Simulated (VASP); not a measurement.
# Sn3As (Im-3m) in VASP: relaxation of cell and atoms with PBE

Aim: the relaxation of cell and atoms of Sn3As with PBE.

Program: VASP 6.6.1. These are calculated values, not measurements. Logs are shortened: lines on timing, memory, paths and dates and some standing lists are left out, and cuts for length are marked.

## 1. The cell of the first run

Symmetry: Im-3m, No. 229, cubic system. Conventional cell: a = 6.062 Å, b = 6.062 Å, c = 6.062 Å, α = 90.00°, β = 90.00°, γ = 90.00°. Within 4.0 Å of Sn (site symmetry 4/mmm) lie 4 Sn at 3.03 Å and 2 As at 3.03 Å. As (site symmetry m-3m) has 6 Sn at 3.03 Å within 4.0 Å.

The cell was generated, and may not be a known phase.

## 2. Relaxation of cell and atoms, PBE

File INCAR:

```
  ALGO = Normal
  EDIFF = 1E-7
  EDIFFG = -0.08
  ENCUT = 500
  GGA = PE
  GGA_COMPAT = F
  IBRION = 2
  ISIF = 3
  ISMEAR = 0
  LASPH = T
  LCHARG = F
  LREAL = F
  LWAVE = F
  NELM = 120
  NELMIN = 4
  NSW = 36
  PREC = Accurate
  SIGMA = 0.2
```

File KPOINTS:

```
k-points
0
Gamma
  5 5 5
```

File POSCAR:

```
Sn3As
1.0
   -3.0309535000      3.0309535000      3.0309535000
    3.0309535000     -3.0309535000      3.0309535000
    3.0309535000      3.0309535000     -3.0309535000
Sn As
3 1
Direct
    0.0000000000      0.5000000000      0.5000000000
    0.5000000000      0.0000000000      0.5000000000
    0.5000000000      0.5000000000      0.0000000000
    0.0000000000      0.0000000000      0.0000000000
```

Potentials or basis: VASP PAW PBE potentials, release 64 (Sn_d, As).

The run is started by

```console
$ cat potpaw_PBE.64/Sn_d/POTCAR potpaw_PBE.64/As/POTCAR > POTCAR
$ mpirun -np 1 vasp_std > vasp.out
```

OUTCAR:

```text
EDIFF = 1E-7
   EDIFFG = -0.08
   ENCUT = 500
   GGA = PE
   IBRION = 2
   ISIF = 3
   ISMEAR = 0
   LASPH = T
   LREAL = F
   NELM = 120
   NELMIN = 4
   NSW = 36
   PREC = Accurate

 ion  position               nearest neighbor table
   1  0.000  0.500  0.500-   2 3.03   3 3.03   4 3.03   4 3.03   3 3.03   2 3.03
   2  0.500  0.000  0.500-   1 3.03   3 3.03   4 3.03   3 3.03   4 3.03   1 3.03
   3  0.500  0.500  0.000-   1 3.03   2 3.03   4 3.03   2 3.03   1 3.03   4 3.03
   4  0.000  0.000  0.000-   1 3.03   2 3.03   3 3.03   1 3.03   2 3.03   3 3.03

  LATTYP: Found a body centered cubic cell.
 ALAT       =     6.0619070000

  Lattice vectors:

 A1 = (  -3.0309535000,   3.0309535000,   3.0309535000)
 A2 = (   3.0309535000,  -3.0309535000,   3.0309535000)
 A3 = (   3.0309535000,   3.0309535000,  -3.0309535000)

Analysis of symmetry for initial positions (statically):
=====================================================================
 Subroutine PRICEL returns:
 Original cell was already a primitive cell.

 Routine SETGRP: Setting up the symmetry group for a
 body centered cubic supercell.

 Subroutine GETGRP returns: Found 48 space group operations
 (whereof 48 operations were pure point group operations)
 out of a pool of 48 trial point group operations.

The static configuration has the point symmetry O_h .

Analysis of symmetry for dynamics (positions and initial velocities):
=====================================================================
 Subroutine PRICEL returns:
 Original cell was already a primitive cell.

 Routine SETGRP: Setting up the symmetry group for a
 body centered cubic supercell.

 Subroutine GETGRP returns: Found 48 space group operations
 (whereof 48 operations were pure point group operations)
 out of a pool of 48 trial point group operations.

The dynamic configuration has the point symmetry O_h .

 Subroutine INISYM returns: Found 48 space group operations
 (whereof 48 operations are pure point group operations),
 and found     1 'primitive' translations

[... 457 lines left out ...]
  -------------------------------------------------------------------------------------
  Total       -1.0543304     -1.0543304     -1.0543304      0.0000000     -0.0000000      0.0000000
  in kB      -15.1666441    -15.1666441    -15.1666441      0.0000000     -0.0000000      0.0000000
  external PRESSURE =     -15.1666441 kB  Pullay stress =       0.0000000 kB

 VOLUME and BASIS-vectors are now :
 -----------------------------------------------------------------------------
  energy-cutoff  :      500.00
  volume of cell :      111.38
      direct lattice vectors                 reciprocal lattice vectors
    -3.030953500  3.030953500  3.030953500     0.000000000  0.164964590  0.164964590
     3.030953500 -3.030953500  3.030953500     0.164964590  0.000000000  0.164964590
     3.030953500  3.030953500 -3.030953500     0.164964590  0.164964590  0.000000000

 POSITION                                       TOTAL-FORCE (eV/Angst)
 -----------------------------------------------------------------------------------
      3.03095      0.00000      0.00000         0.000000     -0.000000     -0.000000
      0.00000      3.03095      0.00000        -0.000000     -0.000000      0.000000
      0.00000      0.00000      3.03095        -0.000000     -0.000000     -0.000000
      0.00000      0.00000      0.00000        -0.000000      0.000000     -0.000000
 -----------------------------------------------------------------------------------
    total drift:                               -0.000000     -0.000000      0.000000

  FREE ENERGIE OF THE ION-ELECTRON SYSTEM (eV)
  ---------------------------------------------------
  free  energy   TOTEN  =       -16.1206246782 eV

  energy  without entropy=      -16.0664891345  energy(sigma->0) =      -16.09355691

--------------------------------------- Ionic step        2  -------------------------------------------

 number of electron      46.9999985 magnetization

 Free energy of the ion-electron system (eV)
  ---------------------------------------------------
  ext. energy  EPLUGINS =         0.00000000
  ---------------------------------------------------
  free energy    TOTEN  =       -16.13564004 eV

  energy without entropy =      -16.08429753  energy(sigma->0) =      -16.10996879

 E-fermi :   6.6534     XC(G=0): -10.0179

 val. band max:        6.6503646457   @ k =  -0.2000   0.2000   0.2000
 cond. band min:       6.6883041760   @ k =   0.2000   0.2000   0.0000
 fundamental gap:      0.0379395303
 Fermi energy:         6.6533935563

 k-point     1 :       0.0000    0.0000    0.0000
  band No.  band energies     occupation
      1     -14.8751      2.00000
      2     -14.8751      2.00000
      3     -14.7435      2.00000
      4     -14.7206      2.00000
      5     -14.7206      2.00000
      6     -14.7206      2.00000
[... 299 lines left out ...]
     27      12.0204      0.00000
     28      12.9113      0.00000

------------------------ aborting loop because EDIFF is reached ----------------------------------------

  FORCE on cell =-STRESS in cart. coord.  units (eV):
  Direction    XX          YY          ZZ          XY          YZ          ZX
  --------------------------------------------------------------------------------------
  -------------------------------------------------------------------------------------
  Total        0.2901991      0.2901991      0.2901991      0.0000000      0.0000000     -0.0000000
  in kB        4.3379282      4.3379282      4.3379282      0.0000000      0.0000000     -0.0000000
  external PRESSURE =       4.3379282 kB  Pullay stress =       0.0000000 kB

 VOLUME and BASIS-vectors are now :
 -----------------------------------------------------------------------------
  energy-cutoff  :      500.00
  volume of cell :      107.18
      direct lattice vectors                 reciprocal lattice vectors
    -2.992412125  2.992412125  2.992412125     0.000000000  0.167089284  0.167089284
     2.992412125 -2.992412125  2.992412125     0.167089284  0.000000000  0.167089284
     2.992412125  2.992412125 -2.992412125     0.167089284  0.167089284  0.000000000

 POSITION                                       TOTAL-FORCE (eV/Angst)
 -----------------------------------------------------------------------------------
      0.00000      2.99241      2.99241         0.000000     -0.000000     -0.000000
      0.00000      2.99241      0.00000        -0.000000      0.000000     -0.000000
      2.99241      2.99241      0.00000         0.000000     -0.000000      0.000000
      2.99241     -2.99241      2.99241        -0.000000      0.000000     -0.000000
 -----------------------------------------------------------------------------------
    total drift:                               -0.000000     -0.000000      0.000000

  FREE ENERGIE OF THE ION-ELECTRON SYSTEM (eV)
  ---------------------------------------------------
  free  energy   TOTEN  =       -16.1356400420 eV

  energy  without entropy=      -16.0842975286  energy(sigma->0) =      -16.10996879

 reached required accuracy - stopping structural energy minimisation
```

OSZICAR:

```text
N       E                     dE             d eps       ncg     rms          rms(c)
DAV:   1     0.416895789632E+03    0.41690E+03   -0.23535E+04   564   0.229E+03
DAV:   2     0.362220644598E+02   -0.38067E+03   -0.37376E+03   560   0.543E+02
DAV:   3    -0.136270375920E+02   -0.49849E+02   -0.47831E+02   628   0.183E+02
[... 17 lines left out ...]
DAV:   6    -0.161356418483E+02    0.63682E-04   -0.12439E-04   724   0.101E-01    0.169E-02
DAV:   7    -0.161356418793E+02   -0.31031E-07   -0.15454E-05   688   0.314E-02    0.322E-03
DAV:   8    -0.161356404713E+02    0.14080E-05   -0.17485E-06   648   0.920E-03    0.167E-03
DAV:   9    -0.161356401303E+02    0.34107E-06   -0.12719E-07   356   0.261E-03    0.284E-04
DAV:  10    -0.161356400420E+02    0.88203E-07   -0.50446E-08   332   0.272E-03
   2 F= -.16135640E+02 E0= -.16109969E+02  d E =-.150154E-01
```

CONTCAR:

```text
Sn3As
   1.00000000000000
    -2.9924121253795453    2.9924121253795453    2.9924121253795453
     2.9924121253795453   -2.9924121253795453    2.9924121253795453
     2.9924121253795453    2.9924121253795453   -2.9924121253795453
  Sn              As
     3     1
Direct
     1.0000000000000000    0.5000000000000000    0.5000000000000000
     0.5000000000000000    0.0000000000000000    0.5000000000000000
     0.5000000000000000    0.5000000000000000    1.0000000000000000
     0.0000000000000000    1.0000000000000000    0.0000000000000000

  0.00000000E+00  0.00000000E+00  0.00000000E+00
  0.00000000E+00  0.00000000E+00  0.00000000E+00
  0.00000000E+00  0.00000000E+00  0.00000000E+00
  0.00000000E+00  0.00000000E+00  0.00000000E+00
```

Run time: 46 s. Hardware: 1 thread of Intel Xeon (Emerald Rapids), shared host; peak memory 0.25 GiB.

What came out:

```
Free energy                           : -16.1356 eV
Relaxed volume                        : 26.80 Å³/atom
Relaxed cell                          : a = 5.183 Å, b = 5.183 Å, c = 5.183 Å, α = 109.47°, β = 109.47°, γ = 109.47°
Space group after relaxing (to 0.1 Å) : Im-3m (No. 229)
Energy gained by relaxing             : 3.8 meV/atom
Ionic steps                           : 2
Pressure after relaxing               : 0.4 GPa
Band gap on the k mesh                : zero (an odd number of electrons rules out a gap without spin polarisation)
```

The path:
| step | energy change (eV) | largest force (eV/Å) | pressure (GPa) | volume (Å³) |
| --- | --- | --- | --- | --- |
| 1 | 0.0000 | 0.0000 | -1.52 | 111.38 |
| 2 | -0.0150 | 0.0000 | 0.43 | 107.18 |

Final structure:
```
Sn As
1.0
    -2.99241    2.99241    2.99241
     2.99241   -2.99241    2.99241
     2.99241    2.99241   -2.99241
Sn As
3 1
Direct
  0.00000 0.50000 0.50000
  0.50000 0.00000 0.50000
  0.50000 0.50000 0.00000
  0.00000 0.00000 0.00000
```

Levels at points of the mesh, in eV from the Fermi level:
```
           k point  band 20  band 21  band 22  band 23  band 24  band 25  band 26  band 27  band 28
(0.00, 0.00, 0.00)    -2.72    -2.72    -2.72    -2.11    -2.11    -2.11     3.07     3.07     3.07
```

Caveat: spin-orbit coupling is left out, which moves the levels of the heavy elements.

The gap in the log of VASP goes by the Fermi energy; the results here count the filled bands.